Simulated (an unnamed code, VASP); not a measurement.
## WS3 in VASP and in the unnamed code

File INCAR:

```
PREC     = Accurate       # precision mode
ENCUT    = 500            # plane-wave cutoff, eV
EDIFF    = 1E-6           # SCF threshold, eV
ISMEAR   = 0              # smearing method
SIGMA    = 0.1            # smearing width, eV
LREAL    = F              # projectors in reciprocal space
LASPH    = T              # aspherical terms in the spheres
NELM     = 120            # most SCF steps
ALGO     = Normal         # electronic algorithm
ISIF     = 2              # what is computed and relaxed
LWAVE    = F              # write WAVECAR
LCHARG   = F              # write CHGCAR
GGA      = PE             # functional
NBANDS   = 24             # bands
GGA_COMPAT= F
```

Contents of KPOINTS:

```
Automatic mesh
0
Gamma
  4 4 4
```

POSCAR

```
WS3
1.0
    4.7958179850      0.0000000000      0.0000000000
    0.0000000000      4.7958179850      0.0000000000
    0.0000000000      0.0000000000      4.7958179850
W S
1 3
Direct
    0.0000000000      0.0000000000      0.0000000000
    0.0000000000      0.0000000000      0.5000000000
    0.0000000000      0.5000000000      0.0000000000
    0.5000000000      0.0000000000      0.0000000000
```

Input for the unnamed code:

```yaml
crystal:
  lattice:
    - [4.795817985, 0.0, 0.0]
    - [0.0, 4.795817985, 0.0]
    - [0.0, 0.0, 4.795817985]
  atoms:
    - { symbol: W, position: [0.0, 0.0, 0.0] }
    - { symbol: S, position: [0.0, 0.0, 0.5] }
    - { symbol: S, position: [0.0, 0.5, 0.0] }
    - { symbol: S, position: [0.5, 0.0, 0.0] }
basis:
  ecutwfc: 420
kpoints:
  mp_grid: { grid: [4, 4, 4] }
hamiltonian:
  xc: pbe
scf:
  occupations: { method: gaussian, width: 0.1 }
output:
  forces: true
  stress: true
  eigenvalues: true
```

Alike in both runs: task single point; functional PBE; k mesh 4 × 4 × 4; occupations gaussian, width 0.1 eV; no spin polarisation.

|  | VASP | unnamed code |
| --- | --- | --- |
| version | VASP 6.6.1 | unnamed code |
| potentials or method | VASP PAW PBE potentials, release 64 (W_sv, S) | scalar-relativistic, plane waves, PAW |
| plane-wave cutoff (eV) | 500 | 420 |
| valence electrons in the cell | 32 | 32 |

```tsv
	VASP	unnamed code	unnamed code less VASP
gap on the k mesh at the Fermi level (eV)	none	none	-
pressure (GPa)	-6.0	-5.9	+0.04
```

A gap of «none» marks a metal or a gap that the smearing closes. The functional is the same, so the differences come from potentials, cutoffs and numerics.

Neither program's run includes spin-orbit coupling.

Time and hardware:

- unnamed code: 0.86 s of wall time on 4 threads of a virtual AMD Turin (Zen 5), started by `dft run input.yaml --threads 4 --pin off --max-ram 12288MiB --backend cpu --events-out ev --progress --plain --runs-dir out`.

Each time is that of a single run on a host shared with other jobs, which can slow it. A run may also have computed things that aren't shown. The unnamed code was a development build.
